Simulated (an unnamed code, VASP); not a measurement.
## One calculation of LiP16, two programs

```
P Li
1.0
     1.65605    5.20400    4.35000
     1.65605   -5.20400    4.35000
     6.62420    0.00000    0.00000
P Li
16 1
Direct
  0.64761 0.41764 0.22270
  0.16580 0.42875 0.08298
  0.86379 0.05207 0.00977
  0.27814 0.14105 0.13518
  0.63289 0.42732 0.72935
  0.18359 0.39032 0.60501
  0.83800 0.06502 0.52264
  0.31932 0.11060 0.63491
  0.13398 0.95520 0.46963
  0.70522 0.87999 0.34550
  0.35639 0.53729 0.26927
  0.81522 0.58452 0.39465
  0.15224 0.93672 0.97081
  0.68722 0.87679 0.85359
  0.36109 0.57882 0.75082
  0.81497 0.59338 0.88782
  0.44252 0.87798 0.17905
```

Alike in both runs: functional LDA; k mesh 2 × 2 × 2; occupations fermi-dirac, width 0.05 eV; collinear spin.

The unnamed code relaxed the structure, and its values are those at the end. VASP's run is a single point on that final structure, the one shown.

|  | VASP | unnamed code |
| --- | --- | --- |
| version | VASP 6.6.1 | unnamed code |
| potentials or method | VASP PAW LDA potentials, release 64 (P, Li_sv) | scalar-relativistic, plane waves, PAW |
| plane-wave cutoff (eV) | 520 | 420 |
| valence electrons in the cell | 83 | 83 |

|  | VASP | unnamed code | unnamed code less VASP |
| --- | --- | --- | --- |
| rms of the force components (eV/Å) | 0.026 | 0.010 | -0.0154 |
| net moment per atom (μB) | 0.00 | 0.00 | 0.000 |

LDA's correlation is that of Perdew and Zunger in VASP and of Perdew and Wang (1992) in the unnamed code. The unnamed code's warnings: seeded moment not kept.

The k mesh is coarse, so the values compare programs but aren't converged. Noted on VASP's run: the cutoff is under 1.25 times that of the potentials, so the pressure is a little rough.

Time and hardware:

|  | unnamed code | VASP |
| --- | --- | --- |
| wall time | 44 s | not given |
| run on | 2 threads | 1 core |
| processor | Intel Xeon Platinum 8581C (Emerald Rapids) | Intel Xeon 8259CL |
| launch command | `dft run input.yaml --threads 2 --pin off --max-ram 5120MiB --backend cpu --events-out ev --progress --plain --runs-dir out` | `mpirun -np 1 vasp_std > vasp.out` |

Each time is that of a single run on a shared host, so it is rough. The unnamed code's time covers its whole relaxation, of 10 steps. The unnamed code was a development build. These times show the scale of the cost.
